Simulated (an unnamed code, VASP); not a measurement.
**W: VASP beside the unnamed code**

```
W
1.0
    -1.56769    1.56769    1.56769
     1.56769   -1.56769    1.56769
     1.56769    1.56769   -1.56769
W
1
Direct
  0.00000 0.00000 0.00000
```

Alike in both runs: task single point; functional LDA; k mesh 14 × 14 × 14; occupations fermi-dirac, width 0.03 eV; no spin polarisation.

|  | VASP | unnamed code |
| --- | --- | --- |
| version | VASP 6.6.1 | unnamed code |
| potentials or method | VASP PAW LDA potentials, release 64 (W_sv), cutoff 520 eV | plane waves (420 eV) with PAW, scalar-relativistic |
| valence electrons in the cell | 14 | 14 |

The unnamed code gave:

- pressure (GPa): 0.0

Task: Which values does VASP return?

Result: Pressure (GPa): 1.8.

LDA's correlation is that of Perdew and Zunger in VASP and of Perdew and Wang (1992) in the unnamed code.

Spin-orbit coupling is off throughout.

Cost of the runs:

- unnamed code: 0.75 s of wall time on 2 threads of an Arm Neoverse V2, started by `dft run input.yaml --threads 2 --pin off --max-ram 5120MiB --backend cpu --events-out ev --progress --plain --runs-dir out`.

Each run was timed once on a shared host, so it is rough. A run may also have computed things that aren't shown. The unnamed code was a development build.
